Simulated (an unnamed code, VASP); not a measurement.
# ZnCd2S3: VASP beside the unnamed code

File INCAR:

```
SYSTEM = ZnCd2S3
ALGO = Normal ; EDIFF = 1E-7
EDIFFG = -0.04 ; ENCUT = 600
GGA = PE ; IBRION = 2
ISIF = 3 ; ISMEAR = 0
LASPH = .TRUE. ; LCHARG = .FALSE.
LREAL = .FALSE. ; LWAVE = .FALSE.
NELM = 60 ; NSW = 90
PREC = Accurate ; SIGMA = 0.1
```

The input KPOINTS:

```
k-points
0
G
  4 4 4
  0 0 0
```

File POSCAR:

```
ZnCd2S3
1.0
    4.8940323453      0.0000000000      0.0000000000
    0.0000000000      4.8940323453      0.0000000000
    0.0000000000      0.0000000000      5.5358584635
Zn Cd S
1 2 3
Direct
    0.5000000000      0.5000000000      0.5000000000
    0.0000000000      0.5000000000      0.0000000000
    0.5000000000      0.0000000000      0.0000000000
    0.0000000000      0.5000000000      0.5000000000
    0.5000000000      0.0000000000      0.5000000000
    0.0000000000      0.0000000000      0.5000000000
```

Input for the unnamed code:

```yaml
crystal:
  lattice:
    - [4.8940323453, 0.0, 0.0]
    - [0.0, 4.8940323453, 0.0]
    - [0.0, 0.0, 5.5358584635]
  atoms:
    - { symbol: Zn, position: [0.5, 0.5, 0.5] }
    - { symbol: Cd, position: [0.0, 0.5, 0.0] }
    - { symbol: Cd, position: [0.5, 0.0, 0.0] }
    - { symbol: S, position: [0.0, 0.5, 0.5] }
    - { symbol: S, position: [0.5, 0.0, 0.5] }
    - { symbol: S, position: [0.0, 0.0, 0.5] }
basis:
  ecutwfc: 420
kpoints:
  mp_grid: { grid: [4, 4, 4] }
hamiltonian:
  xc: pbe
scf:
  occupations: { method: gaussian, width: 0.1 }
  lower_state_search: "off"
output:
  forces: true
  stress: true
  eigenvalues: true
relax:
  adjacent_minimum: "off"
  f_tol: 0.04
  max_steps: 70
  cell: { stress_tol: 0.4 }
```

Alike in both runs: task relaxation of cell and atoms; functional PBE; k mesh 4 × 4 × 4; occupations gaussian, width 0.1 eV; no spin polarisation.

|  | VASP | unnamed code |
| --- | --- | --- |
| version | VASP 6.6.1 | unnamed code |
| potentials or method | VASP PAW PBE potentials, release 64 (Zn, Cd, S) | scalar-relativistic, plane waves, PAW |
| plane-wave cutoff (eV) | 600 | 420 |
| valence electrons in the cell | 54 | 70 |

|  | VASP | unnamed code | unnamed code less VASP |
| --- | --- | --- | --- |
| gap on the k mesh at the Fermi level, each at its own relaxed structure (eV) | none | none | - |
| relaxed volume (Å³/atom) | 22.55 | 22.46 | -0.093 |
| relaxed length of the cell vector where the two differ most in proportion (Å) | 5.725 | 5.711 | -0.0143 |

A gap of «none» marks a metal or a gap that the smearing closes. VASP's potentials hold 54 valence electrons a cell and the unnamed code's 70, so a difference there can come from the potentials and not from the codes.

Cost of the runs:

- unnamed code: 52 s of wall time on 1 thread of an Intel Xeon at 2.5 GHz (Skylake/Cascade Lake), started by `dft run input.yaml --threads 1 --pin off --max-ram 2560MiB --backend cpu --events-out ev --progress --plain --runs-dir out`.

Each time is that of a single run on a host shared with other jobs, which can slow it. The unnamed code's time covers its whole relaxation, of 4 steps. The unnamed code was a development build. These times show the scale of the cost.
